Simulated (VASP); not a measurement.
# Ti2W3N5 (P-6m2) in VASP: notebook

The runs below take Ti2W3N5 through single point, with PBE.

All numbers are computed with VASP 6.6.1; they aren't measurements. Logs are shortened: lines on timing, memory, paths and dates and some standing lists are left out, and cuts for length are marked.

### Step 1. The cell of the first run

The structure is hexagonal, space group P-6m2 (No. 187). Conventional cell: a = 2.877 Å, b = 2.877 Å, c = 14.071 Å, α = 90.00°, β = 90.00°, γ = 120.00°. Within 2.9 Å of Ti (site symmetry 3m) lie 6 N at 2.20 Å and 2 W at 2.80 Å and 6 Ti at 2.88 Å. Within 2.9 Å of W (site symmetry -6m2) lie 6 N at 2.15 Å and 2 Ti at 2.80 Å and 6 W at 2.88 Å. W (site symmetry 3m) has 6 N at 2.14 to 2.19 Å and 1 Ti at 2.80 Å and 7 W at 2.87 to 2.88 Å within 2.9 Å. N (site symmetry 3m) has 3 W at 2.15 Å and 3 Ti at 2.20 Å and 8 N at 2.73 to 2.89 Å within 2.9 Å. Within 2.9 Å of N (site symmetry 3m) lie 3 W at 2.14 Å and 3 Ti at 2.20 Å and 8 N at 2.78 to 2.89 Å. N (site symmetry -6m2) has 6 W at 2.19 Å and 8 N at 2.78 to 2.88 Å within 2.9 Å.

### Step 2. Single point, PBE

File INCAR:

```
  PREC = Accurate
  ENCUT = 600
  EDIFF = 1E-6
  ISMEAR = 0
  SIGMA = 0.1
  LREAL = F
  LASPH = T
  NELM = 120
  ALGO = Normal
  ISIF = 2
  LWAVE = F
  LCHARG = F
  GGA = PE
  NBANDS = 56
  GGA_COMPAT = F
```

File KPOINTS:

```
regular mesh
0
Gamma
  12 12 4
```

File POSCAR:

```
Ti2W3N5
1.0
    2.8772565453      0.0000000000      0.0000000000
   -1.4386282726      2.4917772614      0.0000000000
    0.0000000000      0.0000000000     14.0707688797
Ti W N
2 3 5
Direct
    0.3333333333      0.6666666667      0.1993465267
    0.3333333333      0.6666666667      0.8006534733
    0.3333333333      0.6666666667      0.0000000000
    0.3333333333      0.6666666667      0.3980884553
    0.3333333333      0.6666666667      0.6019115447
    0.0000000000      0.0000000000      0.9029877117
    0.0000000000      0.0000000000      0.0970122883
    0.0000000000      0.0000000000      0.3021548207
    0.0000000000      0.0000000000      0.5000000000
    0.0000000000      0.0000000000      0.6978451793
```

Potentials or basis: VASP PAW PBE potentials, release 64 (Ti_sv, W_sv, N).

Run with:

```console
$ cat potpaw_PBE.64/Ti_sv/POTCAR potpaw_PBE.64/W_sv/POTCAR potpaw_PBE.64/N/POTCAR > POTCAR
$ mpirun -np 1 vasp_std > vasp.out
```

OUTCAR:

```text
PREC = Accurate
   ENCUT = 600
   EDIFF = 1E-6
   ISMEAR = 0
   LREAL = F
   LASPH = T
   NELM = 120
   ISIF = 2
   GGA = PE

 ion  position               nearest neighbor table
   1  0.333  0.667  0.199-   7 2.20   7 2.20   7 2.20   8 2.20   8 2.20   8 2.20   4 2.80   3 2.80

   2  0.333  0.667  0.801-   6 2.20   6 2.20   6 2.20  10 2.20  10 2.20  10 2.20   5 2.80   3 2.80

   3  0.333  0.667  0.000-   6 2.15   7 2.15   6 2.15   7 2.15   6 2.15   7 2.15   1 2.80   2 2.80
[... 5 lines left out ...]
   6  0.000  0.000  0.903-   3 2.15   3 2.15   3 2.15   2 2.20   2 2.20   2 2.20
   7  0.000  0.000  0.097-   3 2.15   3 2.15   3 2.15   1 2.20   1 2.20   1 2.20
   8  0.000  0.000  0.302-   4 2.14   4 2.14   4 2.14   1 2.20   1 2.20   1 2.20
   9  0.000  0.000  0.500-   4 2.19   5 2.19   4 2.19   5 2.19   4 2.19   5 2.19
  10  0.000  0.000  0.698-   5 2.14   5 2.14   5 2.14   2 2.20   2 2.20   2 2.20

  LATTYP: Found a hexagonal cell.
 ALAT       =     2.8772565453
 C/A-ratio  =     4.8903421221

  Lattice vectors:

 A1 = (   2.8772565453,   0.0000000000,   0.0000000000)
 A2 = (  -1.4386282726,   2.4917772614,   0.0000000000)
 A3 = (   0.0000000000,   0.0000000000,  14.0707688797)

Analysis of symmetry for initial positions (statically):
=====================================================================
 Subroutine PRICEL returns:
 Original cell was already a primitive cell.

 Routine SETGRP: Setting up the symmetry group for a
 hexagonal supercell.

 Subroutine GETGRP returns: Found 12 space group operations
 (whereof 12 operations were pure point group operations)
 out of a pool of 24 trial point group operations.

The static configuration has the point symmetry D_3h.

Analysis of symmetry for dynamics (positions and initial velocities):
=====================================================================
 Subroutine PRICEL returns:
 Original cell was already a primitive cell.

 Routine SETGRP: Setting up the symmetry group for a
 hexagonal supercell.

 Subroutine GETGRP returns: Found 12 space group operations
 (whereof 12 operations were pure point group operations)
 out of a pool of 24 trial point group operations.

The dynamic configuration has the point symmetry D_3h.

 Subroutine INISYM returns: Found 12 space group operations
 (whereof 12 operations are pure point group operations),
 and found     1 'primitive' translations
[... 117 lines left out ...]
   ISIF   =      2    stress and relaxation
   ISYM   =      2    0-nonsym 1-usesym 2-fastsym
   POTIM  = 0.5000    time-step for ionic-motion
   TEBEG  =    0.0;   TEEND  =   0.0 temperature during run
   PSTRESS=    0.0 pullay stress
   NELECT =      91.0000    total number of electrons
   NUPDOWN=      -1.0000    fix difference up-down
   EMIN   =  10.00;   EMAX   =-10.00  energy-range for DOS
   EFERMI =   0.00;   METHOD = LEGACY
   ISMEAR =     0;   SIGMA  =   0.10  broadening in eV -4-tet -1-fermi 0-gaus
   EFERMI_NEDOS =   21; number of points for ismear=-14 and -15
   IALGO  =     38    algorithm
   IMIX   =      4    mixing-type and parameters
     AMIX     =   0.40;   BMIX     =  1.00
     AMIX_MAG =   1.60;   BMIX_MAG =  1.00
  volume/ion in A,a.u.               =      10.09        68.08
  Fermi-wavevector in a.u.,A,eV,Ry     =   1.581807  2.989181 34.043307  2.502113
  Thomas-Fermi vector in A             =   2.681826
   LORBIT       =      0    0 simple, 1 ext, 2 COOP (PROOUT), +10 PAW based schemes
   GGA     = PE    functional components
   LHFCALC =     F    Hartree Fock is set to
   AEXX    =    0.0000 exact exchange contribution
   IVDW    =     0    specifies the selected vdW correction
   LEPSILON=     F    determine dielectric tensor
   LRPA    =     F    only Hartree local field effects (RPA)
 non-spin polarized calculation
 Gauss-broadening in eV      SIGMA  =   0.10
  energy-cutoff  :      600.00
  volume of cell :      100.88
 maximum number of plane-waves:      3388
 NGX is ok and might be reduce to    24
   NGX = 11   NGY = 11   NGZ = 57

 number of electron      90.9999990 magnetization

 Free energy of the ion-electron system (eV)
  ---------------------------------------------------
  ext. energy  EPLUGINS =         0.00000000
  ---------------------------------------------------
  free energy    TOTEN  =      -104.37307451 eV

  energy without entropy =     -104.35651163  energy(sigma->0) =     -104.36479307

 E-fermi :  12.1926     XC(G=0): -13.4784

 val. band max:       12.1818694735   @ k =   0.0833   0.0000   0.2500
 cond. band min:      12.2034250393   @ k =   0.0833   0.0833   0.5000
 fundamental gap:      0.0215555658
 Fermi energy:        12.1926264204

 k-point     1 :       0.0000    0.0000    0.0000
  band No.  band energies     occupation
      1     -63.8112      2.00000
      2     -63.7927      2.00000
      3     -63.5740      2.00000
      4     -45.1220      2.00000
      5     -45.1218      2.00000
      6     -28.4959      2.00000
[... 1405 lines left out ...]
     55      14.4576      0.00000
     56      14.9371      0.00000

 [... further k-points ...]

------------------------ aborting loop because EDIFF is reached ----------------------------------------

  FORCE on cell =-STRESS in cart. coord.  units (eV):
  Direction    XX          YY          ZZ          XY          YZ          ZX
  --------------------------------------------------------------------------------------
  -------------------------------------------------------------------------------------
  Total        0.5999675      0.5999675      0.8002701      0.0000000     -0.0000000      0.0000000
  in kB        9.5286788      9.5286788     12.7098826      0.0000000     -0.0000000      0.0000000
  external PRESSURE =      10.5890800 kB  Pullay stress =       0.0000000 kB

 VOLUME and BASIS-vectors are now :
 -----------------------------------------------------------------------------
  energy-cutoff  :      600.00
  volume of cell :      100.88
      direct lattice vectors                 reciprocal lattice vectors
     2.877256545  0.000000000  0.000000000     0.347553297  0.200659990  0.000000000
    -1.438628273  2.491777261  0.000000000     0.000000000  0.401319980  0.000000000
     0.000000000  0.000000000 14.070768880     0.000000000  0.000000000  0.071069322

 POSITION                                       TOTAL-FORCE (eV/Angst)
 -----------------------------------------------------------------------------------
     -0.00000      1.66118      2.80496         0.000000      0.000000      0.003090
     -0.00000      1.66118     11.26581         0.000000      0.000000     -0.003090
     -0.00000      1.66118      0.00000         0.000000      0.000000      0.000000
     -0.00000      1.66118      5.60141        -0.000000     -0.000000      0.005242
     -0.00000      1.66118      8.46936        -0.000000     -0.000000     -0.005242
      0.00000      0.00000     12.70573         0.000000      0.000000     -0.052303
      0.00000      0.00000      1.36504         0.000000      0.000000      0.052303
      0.00000      0.00000      4.25155        -0.000000     -0.000000     -0.064184
      0.00000      0.00000      7.03538         0.000000      0.000000      0.000000
      0.00000      0.00000      9.81922        -0.000000     -0.000000      0.064184
 -----------------------------------------------------------------------------------
    total drift:                                0.000001     -0.000001     -0.000000

  FREE ENERGIE OF THE ION-ELECTRON SYSTEM (eV)
  ---------------------------------------------------
  free  energy   TOTEN  =      -104.3730745054 eV

  energy  without entropy=     -104.3565116285  energy(sigma->0) =     -104.36479307
```

OSZICAR:

```text
N       E                     dE             d eps       ncg     rms          rms(c)
DAV:   1     0.138564302957E+04    0.13856E+04   -0.51857E+04  6392   0.216E+03
DAV:   2     0.669531270132E+02   -0.13187E+04   -0.12746E+04  6384   0.672E+02
DAV:   3    -0.108438521209E+03   -0.17539E+03   -0.16916E+03  8784   0.212E+02
[... 10 lines left out ...]
DAV:  14    -0.104373081804E+03    0.83202E-03   -0.69388E-03  9296   0.413E-01    0.989E-02
DAV:  15    -0.104373080272E+03    0.15323E-05   -0.87954E-04  8184   0.134E-01    0.363E-02
DAV:  16    -0.104373085691E+03   -0.54184E-05   -0.13171E-04  9320   0.537E-02    0.228E-02
DAV:  17    -0.104373078489E+03    0.72016E-05   -0.91930E-05  8936   0.398E-02    0.104E-02
DAV:  18    -0.104373074482E+03    0.40069E-05   -0.16509E-05  8336   0.199E-02    0.440E-03
DAV:  19    -0.104373074505E+03   -0.23329E-07   -0.57965E-06  7456   0.108E-02
   1 F= -.10437307E+03 E0= -.10436479E+03  d E =-.165629E-01
```

It took 7.9 min on 1 thread of Intel Xeon Platinum 8259CL at 2.50GHz (Skylake/Cascade Lake), shared host; peak memory 0.46 GiB.

What came out:

```yaml
Free_energy: -104.3731 eV
Pressure: 1.1 GPa
Largest_force: 0.064 eV/Å
Band_gap_on_the_k_mesh: zero (an odd number of electrons rules out a gap without spin polarisation)
```

Forces in eV/Å, atoms in the order of the input:
```
Ti   0.000  0.000  0.003
Ti   0.000  0.000 -0.003
W    0.000  0.000  0.000
W    0.000  0.000  0.005
W    0.000  0.000 -0.005
N    0.000  0.000 -0.052
N    0.000  0.000  0.052
N    0.000  0.000 -0.064
N    0.000  0.000  0.000
N    0.000  0.000  0.064
```

Levels at points of the mesh, in eV from the Fermi level:
```
           k point  band 42  band 43  band 44  band 45  band 46  band 47  band 48  band 49
(0.00, 0.00, 0.00)    -1.78    -1.68    -1.48    -1.48    -0.48    -0.48     0.25     0.25
(0.50, 0.00, 0.00)    -2.96    -2.79    -0.87    -0.71     1.31     1.43     1.46     2.12
(0.00, 0.00, 0.50)    -2.77    -1.47    -1.47    -0.76    -0.34    -0.34    -0.28    -0.28
(0.50, 0.00, 0.50)    -3.35    -2.54    -0.86    -0.71     1.41     1.42     1.48     1.78
```

Caveat: spin-orbit coupling is left out, which moves the levels of the heavy elements.

### Step 3. Single point, PBE

File INCAR:

```
SYSTEM = Ti2W3N5
ALGO = Normal
EDIFF = 1E-6
ENCUT = 600
GGA = PE
GGA_COMPAT = .False.
ISIF = 2
ISMEAR = 0
LASPH = .True.
LCHARG = .True.
LELF = .True.
LREAL = .False.
LVHAR = .True.
LWAVE = .False.
NBANDS = 56
NELM = 120
PREC = Accurate
SIGMA = 0.1
```

File KPOINTS:

```
k-points
0
Gamma
  18 18 4
  0 0 0
```

File POSCAR:

```
Ti2W3N5
1.0
    2.8774881478      0.0000000000      0.0000000000
   -1.4387440739      2.4919778351      0.0000000000
    0.0000000000      0.0000000000     14.0690392908
Ti W N
2 3 5
Direct
    0.3333333333      0.6666666667      0.1993639263
    0.3333333333      0.6666666667      0.8006360737
    0.3333333333      0.6666666667      0.0000000000
    0.3333333333      0.6666666667      0.3981160173
    0.3333333333      0.6666666667      0.6018839827
    0.0000000000      0.0000000000      0.9029972283
    0.0000000000      0.0000000000      0.0970027717
    0.0000000000      0.0000000000      0.3022044856
    0.0000000000      0.0000000000      0.5000000000
    0.0000000000      0.0000000000      0.6977955144
```

Potentials or basis: VASP PAW PBE potentials, release 64 (Ti_sv, W_sv, N).

Run with:

```console
$ cat potpaw_PBE.64/Ti_sv/POTCAR potpaw_PBE.64/W_sv/POTCAR potpaw_PBE.64/N/POTCAR > POTCAR
$ mpirun -np 1 vasp_std > vasp.out
```

Wall time 16 min (1 thread of Intel Xeon Platinum 8259CL at 2.50GHz (Skylake/Cascade Lake), shared host); peak memory 0.68 GiB.

Results (log left out):

- Free energy: -104.3766 eV
- Pressure: 1.1 GPa
- Largest force: 0.057 eV/Å
- Band gap on the k mesh: zero (an odd number of electrons rules out a gap without spin polarisation)

Forces on the atoms (eV/Å):
```
Ti   0.000  0.000 -0.001
Ti   0.000  0.000  0.001
W    0.000  0.000  0.000
W    0.000  0.000  0.000
W    0.000  0.000  0.000
N    0.000  0.000 -0.056
N    0.000  0.000  0.056
N    0.000  0.000 -0.057
N    0.000  0.000  0.000
N    0.000  0.000  0.057
```

Stress tensor (GPa, compression positive):
```
0.96 0.00 0.00
0.00 0.96 0.00
0.00 0.00 1.25
```

Levels at points of the mesh, in eV from the Fermi level:
```csv
k point,band 42,band 43,band 44,band 45,band 46,band 47,band 48,band 49
"(0.00, 0.00, 0.00)",-1.78,-1.67,-1.47,-1.47,-0.48,-0.48,0.25,0.25
"(0.50, 0.00, 0.00)",-2.96,-2.78,-0.87,-0.70,1.32,1.44,1.47,2.13
"(0.00, 0.00, 0.50)",-2.76,-1.46,-1.46,-0.75,-0.34,-0.34,-0.27,-0.27
"(0.50, 0.00, 0.50)",-3.35,-2.53,-0.86,-0.71,1.42,1.43,1.49,1.79
```

Caveat: spin-orbit coupling is left out, which moves the levels of the heavy elements.
